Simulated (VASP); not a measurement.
# TiS2 (Cm) in VASP: a series of runs

The runs below take TiS2 through single point, with PBE.

All numbers are computed with VASP 6.6.1; they aren't measurements. Logs are shortened: lines on timing, memory, paths and dates and some standing lists are left out, and cuts for length are marked.

**1. The cell of the first run**

The structure is monoclinic, space group Cm (No. 8). Conventional cell: a = 5.910 Å, b = 3.412 Å, c = 5.695 Å, α = 90.00°, β = 90.00°, γ = 90.00°. Within 3.2 Å of Ti (site symmetry m) lie 6 S at 2.42 to 2.43 Å. S (site symmetry m) has 3 Ti at 2.42 to 2.43 Å within 3.2 Å. Within 3.2 Å of S (site symmetry m) lie 3 Ti at 2.43 Å.

**2. Single point, PBE**

The input, INCAR:

```
PREC = Accurate
ENCUT = 500
EDIFF = 1E-6
ISMEAR = -1
SIGMA = 0.05
LREAL = F
LASPH = T
NELM = 120
ALGO = Normal
ISIF = 2
LWAVE = F
LCHARG = F
GGA = PE
NBANDS = 19
GGA_COMPAT = F
```

The input, KPOINTS:

```
regular mesh
0
Gamma
  5 5 3
```

The input, POSCAR:

```
TiS2
1.0
    3.4120000000      0.0000000000      0.0000000000
   -1.7060000000      2.9548800000      0.0000000000
    0.0000000000      0.0000000000      5.6950000000
Ti S
1 2
Direct
    0.0000000000      0.0000000000      0.0000000000
    0.3316412172      0.6632824345      0.2500000000
    0.6666666667      0.3333333333      0.7500000000
```

Potentials or basis: VASP PAW PBE potentials, release 64 (Ti_sv, S).

Launch:

```
> cat potpaw_PBE.64/Ti_sv/POTCAR potpaw_PBE.64/S/POTCAR > POTCAR
> mpirun -np 1 vasp_std > vasp.out
```

OUTCAR:

```text
PREC = Accurate
   ENCUT = 500
   EDIFF = 1E-6
   ISMEAR = -1
   LREAL = F
   LASPH = T
   NELM = 120
   ISIF = 2
   GGA = PE

 ion  position               nearest neighbor table
   1  0.000  0.000  0.000-   2 2.42   3 2.43   3 2.43   3 2.43   2 2.43   2 2.43
   2  0.332  0.663  0.250-   1 2.42   1 2.43   1 2.43
   3  0.667  0.333  0.750-   1 2.43   1 2.43   1 2.43

  LATTYP: Found a hexagonal cell.
 ALAT       =     3.4120000000
 C/A-ratio  =     1.6691090270

  Lattice vectors:

 A1 = (   3.4120000000,   0.0000000000,   0.0000000000)
 A2 = (  -1.7060000000,   2.9548800000,   0.0000000000)
 A3 = (   0.0000000000,   0.0000000000,   5.6950000000)

Analysis of symmetry for initial positions (statically):
=====================================================================
 Subroutine PRICEL returns:
 Original cell was already a primitive cell.

 Routine SETGRP: Setting up the symmetry group for a
 hexagonal supercell.

 Subroutine GETGRP returns: Found  2 space group operations
 (whereof  2 operations were pure point group operations)
 out of a pool of 24 trial point group operations.

The static configuration has the point symmetry C_1h.

Analysis of symmetry for dynamics (positions and initial velocities):
=====================================================================
 Subroutine PRICEL returns:
 Original cell was already a primitive cell.

 Routine SETGRP: Setting up the symmetry group for a
 hexagonal supercell.

 Subroutine GETGRP returns: Found  2 space group operations
 (whereof  2 operations were pure point group operations)
 out of a pool of 24 trial point group operations.

The dynamic configuration has the point symmetry C_1h.

 Subroutine INISYM returns: Found  2 space group operations
 (whereof  2 operations are pure point group operations),
 and found     1 'primitive' translations

----------------------------------------------------------------------------------------

                                     Primitive cell

  volume of cell :      57.4173

[... 80 lines left out ...]
   PREC   = accura    normal or accurate (medium, high low for compatibility)
   ISTART =      0    job   : 0-new  1-cont  2-samecut
   ICHARG =      2    charge: 1-file 2-atom 10-const
   ISPIN  =      1    spin polarized calculation?
   LNONCOLLINEAR =      F non collinear calculations
   LSORBIT =      F    spin-orbit coupling
   LASPH  =      T    aspherical Exc in radial PAW
   ENCUT  =  500.0 eV  36.75 Ry    6.06 a.u.   6.22  6.22 10.38*2*pi/ulx,y,z
   NELM   =    120;   NELMIN=  2; NELMDL= -5     # of ELM steps
   EDIFF  = 0.1E-05   stopping-criterion for ELM
   LREAL  =      F    real-space projection
   EDIFFG = 0.1E-04   stopping-criterion for IOM
   NSW    =      0    number of steps for IOM
   IBRION =     -1    ionic relax: 0-MD 1-quasi-New 2-CG
   NFREE  =      0    steps in history (QN), initial steepest desc. (CG)
   ISIF   =      2    stress and relaxation
   ISYM   =      2    0-nonsym 1-usesym 2-fastsym
   POTIM  = 0.5000    time-step for ionic-motion
   TEBEG  =    0.0;   TEEND  =   0.0 temperature during run
   PSTRESS=    0.0 pullay stress
   NELECT =      24.0000    total number of electrons
   NUPDOWN=      -1.0000    fix difference up-down
   EMIN   =  10.00;   EMAX   =-10.00  energy-range for DOS
   EFERMI =   0.00;   METHOD = LEGACY
   ISMEAR =    -1;   SIGMA  =   0.05  broadening in eV -4-tet -1-fermi 0-gaus
   EFERMI_NEDOS =   21; number of points for ismear=-14 and -15
   IALGO  =     38    algorithm
   IMIX   =      4    mixing-type and parameters
     AMIX     =   0.40;   BMIX     =  1.00
     AMIX_MAG =   1.60;   BMIX_MAG =  1.00
  volume/ion in A,a.u.               =      19.14       129.16
  Fermi-wavevector in a.u.,A,eV,Ry     =   1.224046  2.313111 20.385452  1.498288
  Thomas-Fermi vector in A             =   2.359135
   LORBIT       =      0    0 simple, 1 ext, 2 COOP (PROOUT), +10 PAW based schemes
   GGA     = PE    functional components
   LHFCALC =     F    Hartree Fock is set to
   AEXX    =    0.0000 exact exchange contribution
   IVDW    =     0    specifies the selected vdW correction
   LEPSILON=     F    determine dielectric tensor
   LRPA    =     F    only Hartree local field effects (RPA)
 non-spin polarized calculation
  energy-cutoff  :      500.00
  volume of cell :       57.42
 maximum number of plane-waves:      1473
 NGX is ok and might be reduce to    28
   NGX = 13   NGY = 13   NGZ = 21

 number of electron      23.9999999 magnetization

 Free energy of the ion-electron system (eV)
  ---------------------------------------------------
  ext. energy  EPLUGINS =         0.00000000
  ---------------------------------------------------
  free energy    TOTEN  =       -19.87658895 eV

  energy without entropy =      -19.86503712  energy(sigma->0) =      -19.87081303

 E-fermi :   5.4410     XC(G=0): -10.0952

 val. band max:        5.4050948278   @ k =   0.0000   0.0000   0.0000
 cond. band min:       5.4549400215   @ k =   0.0000   0.4000   0.3333
 fundamental gap:      0.0498451937
 Fermi energy:         5.4410382210

 k-point     1 :       0.0000    0.0000    0.0000
  band No.  band energies     occupation
      1     -52.2406      2.00000
      2     -28.4688      2.00000
      3     -28.4164      2.00000
      4     -28.4159      2.00000
      5      -8.3102      2.00000
      6      -6.6344      2.00000
[... 505 lines left out ...]
      6      -6.4031      2.00000
[... 11 lines left out ...]
     18      12.3541      0.00000
     19      13.6759      0.00000

------------------------ aborting loop because EDIFF is reached ----------------------------------------

  FORCE on cell =-STRESS in cart. coord.  units (eV):
  Direction    XX          YY          ZZ          XY          YZ          ZX
  --------------------------------------------------------------------------------------
  -------------------------------------------------------------------------------------
  Total        0.0503693      0.1080022      0.4089165      0.0000000      0.0840725      0.0000000
  in kB        1.4055113      3.0137034     11.4104469      0.0000000      2.3459684      0.0000000
  external PRESSURE =       5.2765539 kB  Pullay stress =       0.0000000 kB

 VOLUME and BASIS-vectors are now :
 -----------------------------------------------------------------------------
  energy-cutoff  :      500.00
  volume of cell :       57.42
      direct lattice vectors                 reciprocal lattice vectors
     3.412000000  0.000000000  0.000000000     0.293083236  0.169211609  0.000000000
    -1.706000000  2.954880000  0.000000000     0.000000000  0.338423219  0.000000000
     0.000000000  0.000000000  5.695000000     0.000000000  0.000000000  0.175592625

 POSITION                                       TOTAL-FORCE (eV/Angst)
 -----------------------------------------------------------------------------------
      0.00000      0.00000      0.00000        -0.000000      0.001535     -0.000725
     -0.00000      1.95992      1.42375         0.000000      0.030511     -0.105482
      1.70600      0.98496      4.27125         0.000000     -0.032046      0.106207
 -----------------------------------------------------------------------------------
    total drift:                               -0.000000      0.000024      0.000001

  FREE ENERGIE OF THE ION-ELECTRON SYSTEM (eV)
  ---------------------------------------------------
  free  energy   TOTEN  =       -19.8765889514 eV

  energy  without entropy=      -19.8650371157  energy(sigma->0) =      -19.87081303
```

OSZICAR:

```text
N       E                     dE             d eps       ncg     rms          rms(c)
DAV:   1     0.208428199182E+03    0.20843E+03   -0.11364E+04   912   0.124E+03
DAV:   2    -0.321324905686E+01   -0.21164E+03   -0.20462E+03   951   0.330E+02
DAV:   3    -0.230257029021E+02   -0.19812E+02   -0.19335E+02  1264   0.989E+01
DAV:   4    -0.237261823600E+02   -0.70048E+00   -0.69877E+00  1213   0.179E+01
DAV:   5    -0.237538336609E+02   -0.27651E-01   -0.27637E-01  1332   0.319E+00    0.145E+01
DAV:   6    -0.210710114535E+02    0.26828E+01   -0.29780E+01  1046   0.444E+01    0.111E+01
DAV:   7    -0.202214755881E+02    0.84954E+00   -0.18100E+01  1144   0.300E+01    0.620E+00
DAV:   8    -0.199502152151E+02    0.27126E+00   -0.30388E+00  1097   0.141E+01    0.298E+00
DAV:   9    -0.198756382296E+02    0.74577E-01   -0.52631E-01  1164   0.568E+00    0.619E-01
DAV:  10    -0.198778166995E+02   -0.21785E-02   -0.26668E-02  1077   0.122E+00    0.491E-01
DAV:  11    -0.198770226344E+02    0.79407E-03   -0.39579E-03  1153   0.530E-01    0.185E-01
DAV:  12    -0.198765678611E+02    0.45477E-03   -0.19786E-03  1356   0.265E-01    0.605E-02
DAV:  13    -0.198765953023E+02   -0.27441E-04   -0.14274E-04  1051   0.976E-02    0.346E-02
DAV:  14    -0.198765889833E+02    0.63190E-05   -0.28844E-05  1111   0.354E-02    0.129E-02
DAV:  15    -0.198765896821E+02   -0.69886E-06   -0.10428E-05  1135   0.190E-02    0.129E-02
DAV:  16    -0.198765889514E+02    0.73074E-06   -0.46998E-06  1002   0.161E-02
   1 F= -.19876589E+02 E0= -.19870813E+02  d E =-.115518E-01
```

It took 64 s on 1 thread of AMD EPYC 7R13, shared host; peak memory 0.18 GiB.

Results:

| Property | Result |
| --- | --- |
| Free energy | -19.8766 eV |
| Pressure | 0.5 GPa |
| Largest force | 0.111 eV/Å |
| Band gap on the k mesh | zero (bands 12 and 13 overlap by 0.05 eV) |

Forces on the atoms (eV/Å):
```
Ti   0.000  0.002 -0.001
S    0.000  0.031 -0.105
S    0.000 -0.032  0.106
```

Caveat: the k points lie up to 0.43 Å⁻¹ apart.

**3. Single point, PBE**

The input, INCAR:

```
ALGO = Normal ; EDIFF = 1E-6
ENCUT = 500 ; GGA = PE
GGA_COMPAT = False ; ISIF = 2
ISMEAR = -1 ; LASPH = True
LCHARG = False ; LREAL = False
LWAVE = False ; NBANDS = 19
NELM = 120 ; PREC = Accurate
SIGMA = 0.05
```

The input, KPOINTS:

```
k-points
0
Gamma
  5 5 3
```

Edit POSCAR of step 2 so:

```diff
@@ -9,3 +9,3 @@
     0.0000000000      0.0000000000      0.0000000000
-    0.3316412172      0.6632824345      0.2500000000
+    0.3350254494      0.6700508989      0.2500000000
     0.6666666667      0.3333333333      0.7500000000
```

Potentials or basis: VASP PAW PBE potentials, release 64 (Ti_sv, S).

Launch:

```
> cat potpaw_PBE.64/Ti_sv/POTCAR potpaw_PBE.64/S/POTCAR > POTCAR
> mpirun -np 1 vasp_std > vasp.out
```

It took 60 s on 1 thread of AMD EPYC 7R13, shared host; peak memory 0.18 GiB.

It converged, with:

| Quantity | Value |
| --- | --- |
| Free energy | -19.8766 eV |
| Pressure | 0.5 GPa |
| Largest force | 0.111 eV/Å |
| Band gap on the k mesh | zero (bands 12 and 13 overlap by 0.05 eV) |

Forces in eV/Å, atoms in the order of the input:
```
Ti   0.000 -0.002 -0.001
S    0.000 -0.030 -0.105
S    0.000  0.032  0.106
```

Stress tensor (GPa, compression positive):
```
 0.30  0.00  0.00
 0.00  0.14 -0.23
 0.00 -0.23  1.14
```

Levels at points of the mesh, in eV from the Fermi level:
| k point | band 10 | band 11 | band 12 | band 13 | band 14 | band 15 |
| --- | --- | --- | --- | --- | --- | --- |
| (0.00, 0.00, 0.00) | -0.04 | 0.06 | 0.07 | 0.47 | 0.48 | 0.88 |

Caveat: the k points lie up to 0.43 Å⁻¹ apart.

**4. Single point, PBE**

The input, INCAR:

```
SYSTEM = TiS2
PREC = Accurate
ENCUT = 500
EDIFF = 1E-6
ISMEAR = -1
SIGMA = 0.05
LREAL = .FALSE.
LASPH = .TRUE.
NELM = 120
ALGO = Normal
ISIF = 2
LWAVE = .FALSE.
LCHARG = .TRUE.
GGA = PE
LELF = .TRUE.
LVHAR = .TRUE.
NBANDS = 19
GGA_COMPAT = .FALSE.
```

The input, KPOINTS:

```
Automatic mesh
0
G
  5 5 3
  0 0 0
```

Edit POSCAR of step 3 so:

```diff
@@ -9,3 +9,3 @@
     0.0000000000      0.0000000000      0.0000000000
-    0.3350254494      0.6700508989      0.2500000000
+    0.3367175655      0.6734351310      0.2500000000
     0.6666666667      0.3333333333      0.7500000000
```

Launch:

```
> cat potpaw_PBE.64/Ti_sv/POTCAR potpaw_PBE.64/S/POTCAR > POTCAR
> mpirun -np 1 vasp_std > vasp.out
```

Run time: 52 s. Hardware: 1 thread of AMD EPYC 7R13, shared host; peak memory 0.18 GiB.

Results (log left out):

```
Free energy            : -19.8761 eV
Pressure               : 0.5 GPa
Largest force          : 0.125 eV/Å
Band gap on the k mesh : zero (bands 12 and 13 overlap by 0.05 eV)
```

Forces on the atoms (eV/Å):
```
Ti   0.000 -0.005 -0.003
S    0.000 -0.059 -0.104
S    0.000  0.064  0.107
```

Stress tensor (GPa, compression positive):
```
 0.39  0.00  0.00
 0.00  0.07 -0.46
 0.00 -0.46  1.14
```

Levels at points of the mesh, in eV from the Fermi level:
| k point | band 8 | band 9 | band 10 | band 11 | band 12 | band 13 | band 14 | band 15 | band 16 | band 17 |
| --- | --- | --- | --- | --- | --- | --- | --- | --- | --- | --- |
| (0.00, 0.00, 0.00) | -2.78 | -2.77 | -0.04 | 0.05 | 0.07 | 0.47 | 0.49 | 0.89 | 3.40 | 3.44 |

Caveat: the k points lie up to 0.43 Å⁻¹ apart.

**5. Overview**

| cell | gap on the mesh (eV) | pressure (GPa) | largest force (eV/Å) |
| --- | --- | --- | --- |
| as given, atomic positions A | none | 0.5 | 0.11 |
| as given, atomic positions B | none | 0.5 | 0.11 |
| as given, atomic positions C | none | 0.5 | 0.12 |

Alike in all rows: task single point; level PBE; potentials or basis VASP PAW PBE potentials, release 64 (Ti_sv, S); no spin polarisation; k mesh 5 × 5 × 3; cutoff (eV) 500; smearing fermi-dirac 0.05 eV.

Caveats: all runs use coarse meshes.

Total energies depend on the potentials used, so only differences within one code and one set of settings carry meaning.

The gap in the log of VASP goes by the Fermi energy; the results here count the filled bands.